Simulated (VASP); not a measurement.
Here is a VASP 6.6.1 calculation.

File INCAR:

```
SYSTEM = Si6S
ALGO     = Normal         ! electronic algorithm
DIPOL    = 0.5 0.5 0.333
EDIFF    = 1E-6           ! SCF threshold, eV
ENCUT    = 400            ! plane-wave cutoff, eV
GGA      = PS             ! functional
GGA_COMPAT= .False.      
IDIPOL   = 3            
ISIF     = 2              ! what is computed and relaxed
ISMEAR   = 0              ! smearing method
ISPIN    = 2              ! spin polarisation
LASPH    = .True.         ! aspherical terms in the spheres
LCHARG   = .False.        ! write CHGCAR
LDIPOL   = .True.       
LORBIT   = 11             ! projections on sites
LREAL    = .False.        ! projectors in reciprocal space
LWAVE    = .False.        ! write WAVECAR
MAGMOM   = 0 0 0 0 0 0 2  ! initial moments
NBANDS   = 28             ! bands
NELM     = 200            ! most SCF steps
NELMDL   = -8           
PREC     = Accurate       ! precision mode
SIGMA    = 0.05           ! smearing width, eV
```

KPOINTS

```
k-points
0
Gamma
  7 5 1
  0 0 0
```

Contents of POSCAR:

```
Si6S
1.0
    3.8675355695      0.0000000000      0.0000000000
    0.0000000000      5.4695212554      0.0000000000
    0.0000000000      0.0000000000     19.2238421361
Si S
6 1
Direct
    0.5000000000      0.0000000000      0.2080749505
    0.0000000000      0.2500000000      0.2080749505
    0.0000000000      0.5024402202      0.3062860998
    0.5000000000      0.7475597798      0.3062860998
    0.5000000000      0.0098635024      0.4017845174
    0.0000000000      0.2401364976      0.4017845174
    1.0000000000      0.0098635024      0.4972707393
```

Potentials or basis: VASP PAW PBE potentials, release 64 (Si, S).

The run is started by

```sh
$ cat potpaw_PBE.64/Si/POTCAR potpaw_PBE.64/S/POTCAR > POTCAR
$ mpirun -np 1 vasp_std > vasp.out
```

(1) Predict the largest force.

(2) What does it give for the site moments?

## Answers

(1) 0.645 eV/Å.

(2) Si +0.07, +0.05, +0.01 (each value once); S +0.02 μB.

Caveat: a moment this small can come from the mesh or the smearing; the PAW data sets were made with another functional, which shifts forces and pressure a little.

Time and hardware: the PBEsol single point behind this (7 atoms in its input) took 6.6 min on one MPI rank of virtual AMD Turin. The host was shared with other jobs, which can slow a run.
